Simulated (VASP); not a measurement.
# BaF2 (Fm-3m) in VASP: single point with PBE

Aim: the single point of BaF2 with PBE.

Program: VASP 6.6.1. These are calculated values, not measurements. Logs are shortened: lines on timing, memory, paths and dates and some standing lists are left out, and cuts for length are marked.

## 1. The cell of the first run

It takes space group Fm-3m (No. 225, cubic). The conventional cell has a = 6.200 Å, b = 6.200 Å, c = 6.200 Å, α = 90.00°, β = 90.00°, γ = 90.00°. Ba (site symmetry m-3m) has 8 F at 2.68 Å within 3.5 Å. Within 3.5 Å of F (site symmetry -43m) lie 4 Ba at 2.68 Å and 6 F at 3.10 Å.

## 2. Single point, PBE

Contents of INCAR:

```
PREC = Accurate
ENCUT = 600
EDIFF = 1E-6
ISMEAR = 0
SIGMA = 0.01
LREAL = False
LASPH = True
NELM = 120
ALGO = Normal
ISIF = 2
LWAVE = False
LCHARG = False
GGA = PE
NBANDS = 19
GGA_COMPAT = False
```

Contents of KPOINTS:

```
Automatic mesh
0
Gamma
  4 4 4
```

Contents of POSCAR:

```
BaF2
1.0
    0.0000000000      3.1000500000      3.1000500000
    3.1000500000      0.0000000000      3.1000500000
    3.1000500000      3.1000500000      0.0000000000
Ba F
1 2
Direct
    0.0000000000      0.0000000000      0.0000000000
    0.2500000000      0.2500000000      0.2500000000
    0.7500000000      0.7500000000      0.7500000000
```

Potentials or basis: VASP PAW PBE potentials, release 64 (Ba_sv, F).

Command:

```bash
$ cat potpaw_PBE.64/Ba_sv/POTCAR potpaw_PBE.64/F/POTCAR > POTCAR
$ mpirun -np 1 vasp_std > vasp.out
```

OUTCAR:

```text
PREC = Accurate
   ENCUT = 600
   EDIFF = 1E-6
   ISMEAR = 0
   LREAL = False
   LASPH = True
   NELM = 120
   ISIF = 2
   GGA = PE

 ion  position               nearest neighbor table
   1  0.000  0.000  0.000-   3 2.68   3 2.68   2 2.68   3 2.68   2 2.68   2 2.68   3 2.68   2 2.68

   2  0.250  0.250  0.250-   1 2.68   1 2.68   1 2.68   1 2.68
   3  0.750  0.750  0.750-   1 2.68   1 2.68   1 2.68   1 2.68

  LATTYP: Found a face centered cubic cell.
 ALAT       =     6.2001000000

  Lattice vectors:

 A1 = (   0.0000000000,   3.1000500000,   3.1000500000)
 A2 = (   3.1000500000,   0.0000000000,   3.1000500000)
 A3 = (   3.1000500000,   3.1000500000,   0.0000000000)

Analysis of symmetry for initial positions (statically):
=====================================================================
 Subroutine PRICEL returns:
 Original cell was already a primitive cell.

 Routine SETGRP: Setting up the symmetry group for a
 face centered cubic supercell.

 Subroutine GETGRP returns: Found 48 space group operations
 (whereof 48 operations were pure point group operations)
 out of a pool of 48 trial point group operations.

The static configuration has the point symmetry O_h .

Analysis of symmetry for dynamics (positions and initial velocities):
=====================================================================
 Subroutine PRICEL returns:
 Original cell was already a primitive cell.

 Routine SETGRP: Setting up the symmetry group for a
 face centered cubic supercell.

 Subroutine GETGRP returns: Found 48 space group operations
 (whereof 48 operations were pure point group operations)
 out of a pool of 48 trial point group operations.

The dynamic configuration has the point symmetry O_h .

 Subroutine INISYM returns: Found 48 space group operations
 (whereof 48 operations are pure point group operations),
 and found     1 'primitive' translations

----------------------------------------------------------------------------------------

                                     Primitive cell

  volume of cell :      59.5849

  direct lattice vectors                    reciprocal lattice vectors
     0.000000000  3.100050000  3.100050000    -0.161287721  0.161287721  0.161287721
     3.100050000  0.000000000  3.100050000     0.161287721 -0.161287721  0.161287721
     3.100050000  3.100050000  0.000000000     0.161287721  0.161287721 -0.161287721

  length of vectors
     4.384132754  4.384132754  4.384132754     0.279358528  0.279358528  0.279358528

  position of ions in fractional coordinates (direct lattice)
     0.000000000  0.000000000  0.000000000
     0.250000000  0.250000000  0.250000000
     0.750000000  0.750000000  0.750000000

  ion indices of the primitive-cell ions
   primitive index   ion index
                 1           1
                 2           2
                 3           3

----------------------------------------------------------------------------------------

 KPOINTS: Automatic mesh

Automatic generation of k-mesh.
 Grid dimensions read from file:
 generate k-points for:    4    4    4

 Generating k-lattice:

  Cartesian coordinates                     Fractional coordinates (reciprocal lattice)
    -0.040321930  0.040321930  0.040321930     0.250000000  0.000000000  0.000000000
     0.040321930 -0.040321930  0.040321930     0.000000000  0.250000000  0.000000000
     0.040321930  0.040321930 -0.040321930     0.000000000  0.000000000  0.250000000

  Length of vectors
     0.069839632  0.069839632  0.069839632

  Shift w.r.t. Gamma in fractional coordinates (k-lattice)
     0.000000000  0.000000000  0.000000000

 Subroutine IBZKPT returns following result:
 ===========================================

 Found      8 irreducible k-points:

 Following reciprocal coordinates:
            Coordinates               Weight
  0.000000  0.000000  0.000000      1.000000
  0.250000  0.000000  0.000000      8.000000
  0.500000  0.000000  0.000000      4.000000
  0.250000  0.250000  0.000000      6.000000
  0.500000  0.250000  0.000000     24.000000
 -0.250000  0.250000  0.000000     12.000000
  0.500000  0.500000  0.000000      3.000000
 -0.250000  0.500000  0.250000      6.000000
   k-points           NKPTS =      8   k-points in BZ     NKDIM =      8   number of bands    NBANDS=     19
   number of dos      NEDOS =    301   number of ions     NIONS =      3
   total plane-waves  NPLWV =  46656
   dimension x,y,z NGX =    36 NGY =   36 NGZ =   36
   dimension x,y,z NGXF=    72 NGYF=   72 NGZF=   72
   ions per type =               1   2
   NGX,Y,Z   is equivalent  to a cutoff of  13.65, 13.65, 13.65 a.u.
   NGXF,Y,Z  is equivalent  to a cutoff of  27.30, 27.30, 27.30 a.u.
 SYSTEM =  unknown system
   PREC   = accura    normal or accurate (medium, high low for compatibility)
   ISTART =      0    job   : 0-new  1-cont  2-samecut
   ICHARG =      2    charge: 1-file 2-atom 10-const
   ISPIN  =      1    spin polarized calculation?
   LNONCOLLINEAR =      F non collinear calculations
   LSORBIT =      F    spin-orbit coupling
   LASPH  =      T    aspherical Exc in radial PAW
   ENCUT  =  600.0 eV  44.10 Ry    6.64 a.u.   8.76  8.76  8.76*2*pi/ulx,y,z
   NELM   =    120;   NELMIN=  2; NELMDL= -5     # of ELM steps
   EDIFF  = 0.1E-05   stopping-criterion for ELM
   LREAL  =      F    real-space projection
   EDIFFG = 0.1E-04   stopping-criterion for IOM
   NSW    =      0    number of steps for IOM
   IBRION =     -1    ionic relax: 0-MD 1-quasi-New 2-CG
   NFREE  =      0    steps in history (QN), initial steepest desc. (CG)
   ISIF   =      2    stress and relaxation
   ISYM   =      2    0-nonsym 1-usesym 2-fastsym
   POTIM  = 0.5000    time-step for ionic-motion
   TEBEG  =    0.0;   TEEND  =   0.0 temperature during run
   PSTRESS=    0.0 pullay stress
   NELECT =      24.0000    total number of electrons
   NUPDOWN=      -1.0000    fix difference up-down
   EMIN   =  10.00;   EMAX   =-10.00  energy-range for DOS
   EFERMI =   0.00;   METHOD = LEGACY
   ISMEAR =     0;   SIGMA  =   0.01  broadening in eV -4-tet -1-fermi 0-gaus
   EFERMI_NEDOS =   21; number of points for ismear=-14 and -15
   IALGO  =     38    algorithm
   IMIX   =      4    mixing-type and parameters
     AMIX     =   0.40;   BMIX     =  1.00
     AMIX_MAG =   1.60;   BMIX_MAG =  1.00
  volume/ion in A,a.u.               =      19.86       134.03
  Fermi-wavevector in a.u.,A,eV,Ry     =   1.209019  2.284715 19.888011  1.461728
  Thomas-Fermi vector in A             =   2.344609
   LORBIT       =      0    0 simple, 1 ext, 2 COOP (PROOUT), +10 PAW based schemes
   GGA     = PE    functional components
   LHFCALC =     F    Hartree Fock is set to
   AEXX    =    0.0000 exact exchange contribution
   IVDW    =     0    specifies the selected vdW correction
   LEPSILON=     F    determine dielectric tensor
   LRPA    =     F    only Hartree local field effects (RPA)
 non-spin polarized calculation
 Gauss-broadening in eV      SIGMA  =   0.01
  energy-cutoff  :      600.00
  volume of cell :       59.58
 maximum number of plane-waves:      2012
   NGX = 17   NGY = 17   NGZ = 17

 number of electron      24.0000002 magnetization

 Free energy of the ion-electron system (eV)
  ---------------------------------------------------
  ext. energy  EPLUGINS =         0.00000000
  ---------------------------------------------------
  free energy    TOTEN  =       -17.11259210 eV

  energy without entropy =      -17.11259210  energy(sigma->0) =      -17.11259210

 E-fermi :  -1.9932     XC(G=0):  -8.7007

 val. band max:       -2.0723952519   @ k =  -0.2500   0.2500   0.0000
 cond. band min:       4.6916007207   @ k =   0.0000   0.0000   0.0000
 fundamental gap:      6.7639959726
 Fermi energy:        -1.9931929083

 k-point     1 :       0.0000    0.0000    0.0000
  band No.  band energies     occupation
      1     -25.1716      2.00000
      2     -21.0053      2.00000
      3     -20.9569      2.00000
      4     -10.0091      2.00000
      5     -10.0091      2.00000
      6     -10.0091      2.00000
[... 11 lines left out ...]
     18       9.3134      0.00000
     19      13.3726      0.00000

 k-point     2 :       0.2500    0.0000    0.0000
  band No.  band energies     occupation
      1     -25.0691      2.00000
      2     -21.1007      2.00000
      3     -21.0413      2.00000
      4     -10.0984      2.00000
      5     -10.0903      2.00000
      6     -10.0903      2.00000
[... 11 lines left out ...]
     18       9.3770      0.00000
     19      11.6902      0.00000

 k-point     3 :       0.5000    0.0000    0.0000
  band No.  band energies     occupation
      1     -24.9586      2.00000
      2     -21.2479      2.00000
      3     -21.0828      2.00000
      4     -10.1705      2.00000
      5     -10.1673      2.00000
      6     -10.1673      2.00000
[... 11 lines left out ...]
     18       9.5038      0.00000
     19      11.8248      0.00000

 k-point     4 :       0.2500    0.2500    0.0000
  band No.  band energies     occupation
      1     -25.0341      2.00000
      2     -21.1335      2.00000
      3     -21.0680      2.00000
      4     -10.2124      2.00000
      5     -10.2124      2.00000
      6      -9.9343      2.00000
[... 11 lines left out ...]
     18       9.5386      0.00000
     19      13.4055      0.00000

 k-point     5 :       0.5000    0.2500    0.0000
  band No.  band energies     occupation
      1     -24.9220      2.00000
      2     -21.2448      2.00000
      3     -21.1465      2.00000
      4     -10.2908      2.00000
      5     -10.2868      2.00000
      6     -10.0083      2.00000
[... 11 lines left out ...]
     18      10.5266      0.00000
     19      11.8800      0.00000

 k-point     6 :      -0.2500    0.2500    0.0000
  band No.  band energies     occupation
      1     -24.9599      2.00000
      2     -21.1798      2.00000
      3     -21.1489      2.00000
      4     -10.1854      2.00000
      5     -10.1699      2.00000
      6     -10.1594      2.00000
[... 11 lines left out ...]
     18      10.2430      0.00000
     19      12.1660      0.00000

 k-point     7 :       0.5000    0.5000    0.0000
  band No.  band energies     occupation
      1     -24.8836      2.00000
      2     -21.3227      2.00000
      3     -21.1293      2.00000
      4     -10.3995      2.00000
      5     -10.3995      2.00000
      6      -9.8487      2.00000
[... 11 lines left out ...]
     18      10.8308      0.00000
     19      12.8153      0.00000

 k-point     8 :      -0.2500    0.5000    0.2500
  band No.  band energies     occupation
      1     -24.8834      2.00000
      2     -21.2278      2.00000
      3     -21.2278      2.00000
      4     -10.4159      2.00000
      5     -10.1230      2.00000
      6     -10.1230      2.00000
[... 11 lines left out ...]
     18      12.6122      0.00000
     19      12.9095      0.00000

------------------------ aborting loop because EDIFF is reached ----------------------------------------

  FORCE on cell =-STRESS in cart. coord.  units (eV):
  Direction    XX          YY          ZZ          XY          YZ          ZX
  --------------------------------------------------------------------------------------
  -------------------------------------------------------------------------------------
  Total        0.8470617      0.8470617      0.8470617     -0.0000000     -0.0000000      0.0000000
  in kB       22.7766325     22.7766325     22.7766325     -0.0000000     -0.0000000      0.0000000
  external PRESSURE =      22.7766325 kB  Pullay stress =       0.0000000 kB

 VOLUME and BASIS-vectors are now :
 -----------------------------------------------------------------------------
  energy-cutoff  :      600.00
  volume of cell :       59.58
      direct lattice vectors                 reciprocal lattice vectors
     0.000000000  3.100050000  3.100050000    -0.161287721  0.161287721  0.161287721
     3.100050000  0.000000000  3.100050000     0.161287721 -0.161287721  0.161287721
     3.100050000  3.100050000  0.000000000     0.161287721  0.161287721 -0.161287721

 POSITION                                       TOTAL-FORCE (eV/Angst)
 -----------------------------------------------------------------------------------
      0.00000      0.00000      0.00000         0.000000      0.000000      0.000000
      1.55002      1.55002      1.55002         0.000000      0.000000      0.000000
      4.65008      4.65008      4.65008        -0.000000     -0.000000     -0.000000
 -----------------------------------------------------------------------------------
    total drift:                                0.000000      0.000000      0.000000

  FREE ENERGIE OF THE ION-ELECTRON SYSTEM (eV)
  ---------------------------------------------------
  free  energy   TOTEN  =       -17.1125920963 eV

  energy  without entropy=      -17.1125920963  energy(sigma->0) =      -17.11259210
```

Run time: 19 s. Hardware: 1 thread of Intel Xeon Platinum 8259CL at 2.50GHz (Skylake/Cascade Lake), shared host; peak memory 0.2 GiB.

Results:

```yaml
Free_energy: -17.1126 eV
Pressure: 2.3 GPa
Band_gap_on_the_k_mesh: 6.76 eV (least direct gap 6.84 eV)
```

Levels at points of the mesh, in eV from the valence-band top:
```tsv
k point	band 8	band 9	band 10	band 11	band 12	band 13	band 14	band 15	band 16	band 17
(0.00, 0.00, 0.00)	-1.49	-1.49	-0.08	-0.08	-0.08	6.76	9.18	9.18	11.39	11.39
(0.50, 0.00, 0.00)	-1.09	-0.67	-0.35	-0.17	-0.17	9.10	9.17	9.17	9.79	11.58
(0.50, 0.50, 0.00)	-0.36	-0.36	-0.33	-0.33	-0.13	7.24	9.00	10.66	11.94	11.94
```

Caveat: the k points lie up to 0.44 Å⁻¹ apart; spin-orbit coupling is left out, which moves the levels of the heavy elements.
